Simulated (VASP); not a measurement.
# AlCo (Pm-3m) in VASP: a series of runs

AlCo is run at these levels: PBEsol; tasks: relaxation of cell and atoms, single point.

All numbers are computed with VASP 6.6.1; they aren't measurements. Logs are shortened: lines on timing, memory, paths and dates and some standing lists are left out, and cuts for length are marked.

## (1) The cell of the first run

The structure is cubic, space group Pm-3m (No. 221). The conventional cell has a = 2.820 Å, b = 2.820 Å, c = 2.820 Å, α = 90.00°, β = 90.00°, γ = 90.00°. Within 3.2 Å of Co (site symmetry m-3m) lie 8 Al at 2.44 Å and 6 Co at 2.82 Å. Al (site symmetry m-3m) has 8 Co at 2.44 Å and 6 Al at 2.82 Å within 3.2 Å.

## (2) Relaxation of cell and atoms, PBEsol

File INCAR:

```
SYSTEM = AlCo
ALGO = Normal
EDIFF = 1E-7
EDIFFG = -0.002
ENCUT = 600
GGA = PS
GGA_COMPAT = .FALSE.
IBRION = 2
ISIF = 3
ISMEAR = 0
LASPH = .TRUE.
LCHARG = .FALSE.
LREAL = .FALSE.
LWAVE = .FALSE.
NELM = 120
NELMIN = 4
NSW = 100
PREC = Accurate
SIGMA = 0.1
```

File KPOINTS:

```
k-points
0
G
  14 14 14
  0 0 0
```

File POSCAR:

```
AlCo
1.0
    2.8200000000      0.0000000000      0.0000000000
    0.0000000000      2.8200000000      0.0000000000
    0.0000000000      0.0000000000      2.8200000000
Co Al
1 1
Direct
    0.0000000000      0.0000000000      0.0000000000
    0.5000000000      0.5000000000      0.5000000000
```

Potentials or basis: VASP PAW PBE potentials, release 64 (Co, Al).

Run with:

```sh
$ cat potpaw_PBE.64/Co/POTCAR potpaw_PBE.64/Al/POTCAR > POTCAR
$ mpirun -np 1 vasp_std > vasp.out
```

OUTCAR:

```text
SYSTEM = AlCo
   EDIFF = 1E-7
   EDIFFG = -0.002
   ENCUT = 600
   GGA = PS
   IBRION = 2
   ISIF = 3
   ISMEAR = 0
   LASPH = .TRUE.
   LREAL = .FALSE.
   NELM = 120
   NELMIN = 4
   NSW = 100
   PREC = Accurate

 ion  position               nearest neighbor table
   1  0.000  0.000  0.000-   2 2.44   2 2.44   2 2.44   2 2.44   2 2.44   2 2.44   2 2.44   2 2.44

   2  0.500  0.500  0.500-   1 2.44   1 2.44   1 2.44   1 2.44   1 2.44   1 2.44   1 2.44   1 2.44

  LATTYP: Found a simple cubic cell.
 ALAT       =     2.8200000000

  Lattice vectors:

 A1 = (   2.8200000000,   0.0000000000,   0.0000000000)
 A2 = (   0.0000000000,   2.8200000000,   0.0000000000)
 A3 = (   0.0000000000,   0.0000000000,   2.8200000000)

Analysis of symmetry for initial positions (statically):
=====================================================================
 Subroutine PRICEL returns:
 Original cell was already a primitive cell.

 Routine SETGRP: Setting up the symmetry group for a
 simple cubic supercell.

 Subroutine GETGRP returns: Found 48 space group operations
 (whereof 48 operations were pure point group operations)
 out of a pool of 48 trial point group operations.

The static configuration has the point symmetry O_h .

Analysis of symmetry for dynamics (positions and initial velocities):
=====================================================================
 Subroutine PRICEL returns:
 Original cell was already a primitive cell.

 Routine SETGRP: Setting up the symmetry group for a
 simple cubic supercell.

 Subroutine GETGRP returns: Found 48 space group operations
 (whereof 48 operations were pure point group operations)
 out of a pool of 48 trial point group operations.

The dynamic configuration has the point symmetry O_h .

 Subroutine INISYM returns: Found 48 space group operations
 (whereof 48 operations are pure point group operations),
 and found     1 'primitive' translations

----------------------------------------------------------------------------------------

                                     Primitive cell

  volume of cell :      22.4258

  direct lattice vectors                    reciprocal lattice vectors
     2.820000000  0.000000000  0.000000000     0.354609929  0.000000000  0.000000000
     0.000000000  2.820000000  0.000000000     0.000000000  0.354609929  0.000000000
     0.000000000  0.000000000  2.820000000     0.000000000  0.000000000  0.354609929

  length of vectors
[... 95 lines left out ...]
   EMIN   =  10.00;   EMAX   =-10.00  energy-range for DOS
   EFERMI =   0.00;   METHOD = LEGACY
   ISMEAR =     0;   SIGMA  =   0.10  broadening in eV -4-tet -1-fermi 0-gaus
   EFERMI_NEDOS =   21; number of points for ismear=-14 and -15
   IALGO  =     38    algorithm
   IMIX   =      4    mixing-type and parameters
     AMIX     =   0.40;   BMIX     =  1.00
     AMIX_MAG =   1.60;   BMIX_MAG =  1.00
  volume/ion in A,a.u.               =      11.21        75.67
  Fermi-wavevector in a.u.,A,eV,Ry     =   1.329085  2.511607 24.034247  1.766467
  Thomas-Fermi vector in A             =   2.458274
   LORBIT       =      0    0 simple, 1 ext, 2 COOP (PROOUT), +10 PAW based schemes
   GGA     = PS    functional components
   LHFCALC =     F    Hartree Fock is set to
   AEXX    =    0.0000 exact exchange contribution
   IVDW    =     0    specifies the selected vdW correction
   LEPSILON=     F    determine dielectric tensor
   LRPA    =     F    only Hartree local field effects (RPA)
 conjugate gradient relaxation of ions
 non-spin polarized calculation
 Gauss-broadening in eV      SIGMA  =   0.10
  energy-cutoff  :      600.00
  volume of cell :       22.43
 maximum number of plane-waves:       768
 NGX is ok and might be reduce to    24

--------------------------------------- Ionic step        1  -------------------------------------------

 number of electron      11.9999996 magnetization

 Free energy of the ion-electron system (eV)
  ---------------------------------------------------
  ext. energy  EPLUGINS =         0.00000000
  ---------------------------------------------------
  free energy    TOTEN  =       -13.08391602 eV

  energy without entropy =      -13.08064567  energy(sigma->0) =      -13.08228085

------------------------ aborting loop because EDIFF is reached ----------------------------------------

  FORCE on cell =-STRESS in cart. coord.  units (eV):
  Direction    XX          YY          ZZ          XY          YZ          ZX
  --------------------------------------------------------------------------------------
  -------------------------------------------------------------------------------------
  Total        0.0813570      0.0813570      0.0813570      0.0000000     -0.0000000     -0.0000000
  in kB        5.8124389      5.8124389      5.8124389      0.0000000     -0.0000000     -0.0000000
  external PRESSURE =       5.8124389 kB  Pullay stress =       0.0000000 kB
[... 59 lines left out ...]
--------------------------------------- Ionic step        3  -------------------------------------------

 number of electron      11.9999996 magnetization

 Free energy of the ion-electron system (eV)
  ---------------------------------------------------
  ext. energy  EPLUGINS =         0.00000000
  ---------------------------------------------------
  free energy    TOTEN  =       -13.08403212 eV

  energy without entropy =      -13.08074602  energy(sigma->0) =      -13.08238907

 E-fermi :  10.8441     XC(G=0): -12.5261

 val. band max:       10.8357800394   @ k =   0.5000   0.3571   0.0714
 cond. band min:      10.9135867649   @ k =   0.5000   0.2857   0.0000
 fundamental gap:      0.0778067255
 Fermi energy:        10.8441189173

 k-point     1 :       0.0000    0.0000    0.0000
  band No.  band energies     occupation
      1      -0.4281      2.00000
      2       7.7218      2.00000
      3       7.7218      2.00000
      4       9.9852      2.00000
      5       9.9852      2.00000
      6       9.9852      2.00000
      7      16.9452      0.00000
      8      16.9452      0.00000
      9      16.9452      0.00000
     10      19.7091      0.00000
[... 287 lines left out ...]
 k-point    24 :       0.3571    0.2143    0.0000
  band No.  band energies     occupation
      1       2.7288      2.00000
      2       6.6660      2.00000
      3       8.2049      2.00000
      4       8.9238      2.00000
      5       9.2949      2.00000
      6       9.7315      2.00000
      7      11.5246      0.00000
      8      15.4407      0.00000
      9      19.3730      0.00000
     10      20.8687      0.00000

 [... further k-points ...]
[... 5 lines left out ...]
  --------------------------------------------------------------------------------------
  -------------------------------------------------------------------------------------
  Total        0.0027405      0.0027405      0.0027405      0.0000000     -0.0000000      0.0000000
  in kB        0.1952236      0.1952236      0.1952236      0.0000000     -0.0000000      0.0000000
  external PRESSURE =       0.1952236 kB  Pullay stress =       0.0000000 kB
[... 17 lines left out ...]
  FREE ENERGIE OF THE ION-ELECTRON SYSTEM (eV)
  ---------------------------------------------------
  free  energy   TOTEN  =       -13.0840321181 eV

  energy  without entropy=      -13.0807460152  energy(sigma->0) =      -13.08238907

 reached required accuracy - stopping structural energy minimisation
```

CONTCAR:

```text
AlCo
   1.00000000000000
     2.8227242776350452    0.0000000000000000   -0.0000000000000000
     0.0000000000000000    2.8227242776350452   -0.0000000000000000
     0.0000000000000000   -0.0000000000000000    2.8227242776350452
  Co              Al
     1     1
Direct
     0.0000000000000000    0.0000000000000000    0.0000000000000000
     0.5000000000000000    0.5000000000000000    0.5000000000000000

  0.00000000E+00  0.00000000E+00  0.00000000E+00
  0.00000000E+00  0.00000000E+00  0.00000000E+00
```

Wall time 47 s (1 thread of Intel Xeon 8481C, shared host); peak memory 0.17 GiB.

What came out:

* Free energy: -13.0840 eV
* Relaxed volume: 11.25 Å³/atom
* Relaxed cell: a = 2.823 Å, b = 2.823 Å, c = 2.823 Å, α = 90.00°, β = 90.00°, γ = 90.00°
* Space group after relaxing (to 0.1 Å): Pm-3m (No. 221)
* Energy gained by relaxing: 0.1 meV/atom
* Ionic steps: 3
* Pressure after relaxing: 0.0 GPa
* Band gap on the k mesh: zero (bands 6 and 7 overlap by 2.63 eV)

Step by step:
| step | energy change (eV) | largest force (eV/Å) | pressure (GPa) | volume (Å³) |
| --- | --- | --- | --- | --- |
| 1 | 0.0000 | 0.0000 | 0.58 | 22.43 |
| 2 | 0.0000 | 0.0000 | -0.57 | 22.56 |
| 3 | -0.0001 | 0.0000 | 0.02 | 22.49 |

Final structure:
```xyz
2
Lattice="2.8227 0.0000 0.0000 0.0000 2.8227 0.0000 0.0000 0.0000 2.8227" Properties=species:S:1:pos:R:3 pbc="T T T"
Co    0.0000    0.0000    0.0000
Al    1.4114    1.4114    1.4114
```

Caveat: the PAW data sets were made with another functional, which shifts forces and pressure a little; the run has no spin polarisation. Spin polarisation is off, so any magnetic state and its effect on volume and gap are missing.

## (3) Single point, PBEsol

This run uses another cell than the first one, of 11.24 Å³/atom.

File INCAR:

```
PREC = Accurate
ENCUT = 600
EDIFF = 1E-6
ISMEAR = 0
SIGMA = 0.1
LREAL = False
LASPH = True
NELM = 120
ALGO = Normal
ISIF = 2
LWAVE = False
LCHARG = True
GGA = PS
LELF = True
LVHAR = True
NBANDS = 13
GGA_COMPAT = False
```

File KPOINTS:

```
Automatic mesh
0
Gamma
  14 14 14
```

File POSCAR:

```
AlCo
1.0
    2.8224110170      0.0000000000      0.0000000000
    0.0000000000      2.8224110170      0.0000000000
    0.0000000000      0.0000000000      2.8224110170
Co Al
1 1
Direct
    0.0000000000      0.0000000000      0.0000000000
    0.5000000000      0.5000000000      0.5000000000
```

Potentials or basis: VASP PAW PBE potentials, release 64 (Co, Al).

Run with:

```sh
$ cat potpaw_PBE.64/Co/POTCAR potpaw_PBE.64/Al/POTCAR > POTCAR
$ mpirun -np 1 vasp_std > vasp.out
```

OUTCAR:

```text
PREC = Accurate
   ENCUT = 600
   EDIFF = 1E-6
   ISMEAR = 0
   LREAL = False
   LASPH = True
   NELM = 120
   ISIF = 2
   GGA = PS

 ion  position               nearest neighbor table
   1  0.000  0.000  0.000-   2 2.44   2 2.44   2 2.44   2 2.44   2 2.44   2 2.44   2 2.44   2 2.44

   2  0.500  0.500  0.500-   1 2.44   1 2.44   1 2.44   1 2.44   1 2.44   1 2.44   1 2.44   1 2.44

  LATTYP: Found a simple cubic cell.
 ALAT       =     2.8224110170

  Lattice vectors:

 A1 = (   2.8224110170,   0.0000000000,   0.0000000000)
 A2 = (   0.0000000000,   2.8224110170,   0.0000000000)
 A3 = (   0.0000000000,   0.0000000000,   2.8224110170)

Analysis of symmetry for initial positions (statically):
=====================================================================
 Subroutine PRICEL returns:
 Original cell was already a primitive cell.

 Routine SETGRP: Setting up the symmetry group for a
 simple cubic supercell.

 Subroutine GETGRP returns: Found 48 space group operations
 (whereof 48 operations were pure point group operations)
 out of a pool of 48 trial point group operations.

The static configuration has the point symmetry O_h .

Analysis of symmetry for dynamics (positions and initial velocities):
=====================================================================
 Subroutine PRICEL returns:
 Original cell was already a primitive cell.

 Routine SETGRP: Setting up the symmetry group for a
 simple cubic supercell.

 Subroutine GETGRP returns: Found 48 space group operations
 (whereof 48 operations were pure point group operations)
 out of a pool of 48 trial point group operations.

The dynamic configuration has the point symmetry O_h .

 Subroutine INISYM returns: Found 48 space group operations
 (whereof 48 operations are pure point group operations),
 and found     1 'primitive' translations

----------------------------------------------------------------------------------------

                                     Primitive cell
[... 115 lines left out ...]
   LORBIT       =      0    0 simple, 1 ext, 2 COOP (PROOUT), +10 PAW based schemes
   GGA     = PS    functional components
   LHFCALC =     F    Hartree Fock is set to
   AEXX    =    0.0000 exact exchange contribution
   IVDW    =     0    specifies the selected vdW correction
   LEPSILON=     F    determine dielectric tensor
   LRPA    =     F    only Hartree local field effects (RPA)
 non-spin polarized calculation
 Gauss-broadening in eV      SIGMA  =   0.10
  energy-cutoff  :      600.00
  volume of cell :       22.48
 maximum number of plane-waves:       768
 NGX is ok and might be reduce to    24

 number of electron      11.9999996 magnetization

 Free energy of the ion-electron system (eV)
  ---------------------------------------------------
  ext. energy  EPLUGINS =         0.00000000
  ---------------------------------------------------
  free energy    TOTEN  =       -13.08405155 eV

  energy without entropy =      -13.08076732  energy(sigma->0) =      -13.08240944

 E-fermi :  10.8487     XC(G=0): -12.5277

 val. band max:       10.8404123957   @ k =   0.5000   0.3571   0.0714
 cond. band min:      10.9182687294   @ k =   0.5000   0.2857   0.0000
 fundamental gap:      0.0778563337
 Fermi energy:        10.8487440164

 k-point     1 :       0.0000    0.0000    0.0000
  band No.  band energies     occupation
      1      -0.4258      2.00000
      2       7.7248      2.00000
      3       7.7248      2.00000
      4       9.9893      2.00000
      5       9.9893      2.00000
      6       9.9893      2.00000
      7      16.9516      0.00000
      8      16.9516      0.00000
      9      16.9516      0.00000
     10      19.7151      0.00000
     11      19.7151      0.00000
     12      26.5501      0.00000
     13      32.7957      0.00000
[... 354 lines left out ...]
  band No.  band energies     occupation
      1       2.7318      2.00000
      2       6.6693      2.00000
      3       8.2082      2.00000
      4       8.9275      2.00000
      5       9.2987      2.00000
      6       9.7356      2.00000
      7      11.5296      0.00000
      8      15.4468      0.00000
      9      19.3792      0.00000
     10      20.8760      0.00000
     11      23.2459      0.00000
     12      25.6530      0.00000
     13      27.9444      0.00000

 [... further k-points ...]
[... 5 lines left out ...]
  --------------------------------------------------------------------------------------
  -------------------------------------------------------------------------------------
  Total        0.0131681      0.0131681      0.0131681     -0.0000000     -0.0000000     -0.0000000
  in kB        0.9383690      0.9383690      0.9383690     -0.0000000     -0.0000000     -0.0000000
  external PRESSURE =       0.9383690 kB  Pullay stress =       0.0000000 kB

 VOLUME and BASIS-vectors are now :
 -----------------------------------------------------------------------------
  energy-cutoff  :      600.00
  volume of cell :       22.48
      direct lattice vectors                 reciprocal lattice vectors
     2.822411017  0.000000000  0.000000000     0.354307007  0.000000000  0.000000000
     0.000000000  2.822411017  0.000000000     0.000000000  0.354307007  0.000000000
     0.000000000  0.000000000  2.822411017     0.000000000  0.000000000  0.354307007

 POSITION                                       TOTAL-FORCE (eV/Angst)
 -----------------------------------------------------------------------------------
      0.00000      0.00000      0.00000         0.000000      0.000000      0.000000
      1.41121      1.41121      1.41121         0.000000      0.000000      0.000000
 -----------------------------------------------------------------------------------
    total drift:                                0.000000      0.000000      0.000000

  FREE ENERGIE OF THE ION-ELECTRON SYSTEM (eV)
  ---------------------------------------------------
  free  energy   TOTEN  =       -13.0840515457 eV

  energy  without entropy=      -13.0807673245  energy(sigma->0) =      -13.08240944
```

OSZICAR:

```text
N       E                     dE             d eps       ncg     rms          rms(c)
DAV:   1     0.399170729159E+02    0.39917E+02   -0.56930E+03  3128   0.110E+03
DAV:   2    -0.130520602217E+02   -0.52969E+02   -0.48555E+02  3345   0.187E+02
DAV:   3    -0.149724853184E+02   -0.19204E+01   -0.19057E+01  3725   0.399E+01
DAV:   4    -0.150036077723E+02   -0.31122E-01   -0.31112E-01  3782   0.458E+00
DAV:   5    -0.150046270480E+02   -0.10193E-02   -0.10192E-02  3898   0.877E-01    0.136E+01
DAV:   6    -0.178748214337E+02   -0.28702E+01   -0.65489E+01  3580   0.104E+02    0.180E+01
DAV:   7    -0.131329442986E+02    0.47419E+01   -0.30563E+01  3630   0.660E+01    0.194E+00
DAV:   8    -0.130990231561E+02    0.33921E-01   -0.18525E-01  3670   0.329E+00    0.117E+00
DAV:   9    -0.130844869263E+02    0.14536E-01   -0.20993E-02  4184   0.171E+00    0.301E-01
DAV:  10    -0.130840725934E+02    0.41433E-03   -0.39493E-04  3720   0.155E-01    0.144E-01
DAV:  11    -0.130840517203E+02    0.20873E-04   -0.19235E-05  4016   0.386E-02    0.972E-03
DAV:  12    -0.130840515457E+02    0.17457E-06   -0.46894E-07  2596   0.537E-03
   1 F= -.13084052E+02 E0= -.13082409E+02  d E =-.328422E-02
```

stdout:

```text
POSCAR found type information on POSCAR CoAl
 POSCAR found :  2 types and       2 ions
 scaLAPACK will be used
 -----------------------------------------------------------------------------
|                                                                             |
|                                                                             |
|     You enforced a specific xc type in the INCAR file but a different       |
|     I HOPE YOU KNOW WHAT YOU ARE DOING!                                     |
|                                                                             |
 -----------------------------------------------------------------------------

 LDA part: xc-table for (Slater+PW92), standard interpolation
 POSCAR, INCAR and KPOINTS ok, starting setup
 FFT: planning ... GRIDC
 FFT: planning ... GRID_SOFT
 FFT: planning ... GRID
 WAVECAR not read
 entering main loop
```

Run time: 20 s. Hardware: 1 thread of Intel Xeon 8481C, shared host; peak memory 0.18 GiB.

Results:

```yaml
Free_energy: -13.0841 eV
Pressure: 0.1 GPa
Band_gap_on_the_k_mesh: zero (bands 6 and 7 overlap by 2.63 eV)
```

Levels at points of the mesh, in eV from the Fermi level:
```csv
k point,band 3,band 4,band 5,band 6,band 7,band 8,band 9,band 10
"(0.00, 0.00, 0.00)",-3.12,-0.86,-0.86,-0.86,6.10,6.10,6.10,8.87
"(0.50, 0.00, 0.00)",-2.51,-1.77,-1.77,-0.74,0.17,8.45,10.74,10.74
"(0.50, 0.50, 0.00)",-2.74,-2.74,-1.56,-1.56,-0.27,2.48,3.67,13.09
"(0.50, 0.50, 0.50)",-4.07,-0.23,-0.23,2.36,2.36,2.36,4.41,5.52
```

Caveat: the PAW data sets were made with another functional, which shifts forces and pressure a little; the run has no spin polarisation. Spin polarisation is off, so any magnetic state and its effect on volume and gap are missing.

The gap in the log of VASP goes by the Fermi energy; the results here count the filled bands.